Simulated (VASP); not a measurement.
Write the native input for VASP 6.6.1 that does the following.

```
Task                   : single point
Functional             : LDA
Potentials or basis    : VASP PAW LDA potentials, release 64 (Bi_d, Br, O)
Cutoff                 : 520 eV
k mesh                 : 8 × 8 × 4
Occupations            : gaussian, width 0.05 eV
Spin                   : no spin polarisation
Dipole correction      : no
Further INCAR settings : ALGO = Normal; EDIFF = 1e-07; NBANDS = 37
```

The structure of BiBrO lies in POSCAR:

```
BiBrO
1.0
    3.9020282372      0.0000000000      0.0000000000
    0.0000000000      4.2902897533      0.0000000000
    0.0000000000      0.0000000000      7.0192090006
Bi Br O
2 2 2
Direct
    0.0000000000      0.5000000000      0.1575579020
    0.5000000000      0.0000000000      0.8424420980
    0.0000000000      0.5000000000      0.6517216503
    0.5000000000      0.0000000000      0.3482783497
    0.0000000000      0.0000000000      0.0000000000
    0.5000000000      0.5000000000      0.0000000000
```

This cell differs from its parent crystal: strain +e along x and -e along y -0.0500, strain +e along z and -e/2 along x and y -0.1100.

The input as run:

INCAR

```
SYSTEM = BiBrO
PREC = Accurate
ENCUT = 520
EDIFF = 1E-7
ISMEAR = 0
SIGMA = 0.05
LREAL = .False.
LASPH = .True.
NELM = 60
ALGO = Normal
ISIF = 2
LWAVE = .False.
LCHARG = .True.
GGA = CA
LELF = .True.
LVHAR = .True.
NBANDS = 37
```

KPOINTS

```
regular mesh
0
Gamma
  8 8 4
  0 0 0
```

Potentials or basis: VASP PAW LDA potentials, release 64 (Bi_d, Br, O).

The run is started by

```bash
$ cat potpaw_LDA.64/Bi_d/POTCAR potpaw_LDA.64/Br/POTCAR potpaw_LDA.64/O/POTCAR > POTCAR
$ mpirun -np 1 vasp_std > vasp.out
```

Results of the run:

The pressure is -0.5 GPa. The largest force is 0.772 eV/Å. The band gap on the k mesh is 1.44 eV (least direct gap 1.54 eV).

Caveat: the cell differs from its parent crystal (strain +e along x and -e along y -0.0500, strain +e along z and -e/2 along x and y -0.1100); the stress differs along the axes, from -7 to 4 GPa; spin-orbit coupling is left out, which moves the levels of the heavy elements.

Run time: 8.6 min on 1 thread of Intel Xeon 8481C (shared host), peak memory 0.38 GiB.
